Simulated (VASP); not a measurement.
Set up this calculation in VASP 6.6.1, as the native input.

- Task: single point
- Functional: r2SCAN
- Potentials or basis: VASP PAW PBE potentials, release 64 (Pt, Se)
- Cutoff: 440 eV
- k mesh: 6 × 6 × 1
- Occupations: gaussian, width 0.01 eV
- Spin: no spin polarisation
- Dipole correction: yes
- Further INCAR settings: ALGO = Normal; EDIFF = 1e-06; NBANDS = 18

PtSe2, a slab with vacuum:

```
Pt Se
1.0
     3.70279    0.00000    0.00000
    -1.85139    3.20671    0.00000
     0.00000    0.00000   30.06206
Pt Se
1 2
Direct
  0.00000 0.00000 0.29938
  0.33333 0.66667 0.34324
  0.66667 0.33333 0.25553
```

The input as run:

POSCAR

```
PtSe2
1.0
    3.7027862523      0.0000000000      0.0000000000
   -1.8513931261      3.2067069593      0.0000000000
    0.0000000000      0.0000000000     30.0620632936
Pt Se
1 2
Direct
    0.0000000000      0.0000000000      0.2993806484
    0.3333333333      0.6666666667      0.3432360092
    0.6666666667      0.3333333333      0.2555252876
```

INCAR.step1

```
PREC = Accurate
ENCUT = 440
ISMEAR = 0
SIGMA = 0.01
LREAL = False
LASPH = True
NELM = 120
LDIPOL = True
IDIPOL = 3
DIPOL = 0.5 0.5 0.299
NBANDS = 18
GGA = PE
ALGO = Normal
EDIFF = 1E-5
LWAVE = True
LCHARG = False
GGA_COMPAT = False
NELMDL = -8
```

INCAR.step2

```
PREC = Accurate
ENCUT = 440
EDIFF = 1E-6
ISMEAR = 0
SIGMA = 0.01
LREAL = False
LASPH = True
NELM = 120
ALGO = Normal
ISIF = 2
LWAVE = False
LCHARG = True
LDIPOL = True
IDIPOL = 3
DIPOL = 0.5 0.5 0.299
METAGGA = R2SCAN
LMIXTAU = True
LELF = True
LVHAR = True
LVACPOTAV = True
NBANDS = 18
ISTART = 1
GGA_COMPAT = False
```

KPOINTS

```
Automatic mesh
0
Gamma
  6 6 1
```

Potentials or basis: VASP PAW PBE potentials, release 64 (Pt, Se).

Run with:

```console
$ cat potpaw_PBE.64/Pt/POTCAR potpaw_PBE.64/Se/POTCAR > POTCAR
$ cp INCAR.step1 INCAR
$ mpirun -np 1 vasp_std > vasp.out
$ cp INCAR.step2 INCAR
$ mpirun -np 1 vasp_std > vasp.out
```

Results of the run:

```json
{
 "Band gap on the k mesh": "1.87 eV (least direct gap 1.94 eV)",
 "Ionisation potential of the upper face": "5.97 eV"
}
```

Caveat: spin-orbit coupling is left out, which moves the levels of the heavy elements.

It took 6 min on 1 thread of Intel Xeon 8481C, with other jobs on the host, peak memory 0.45 GiB.
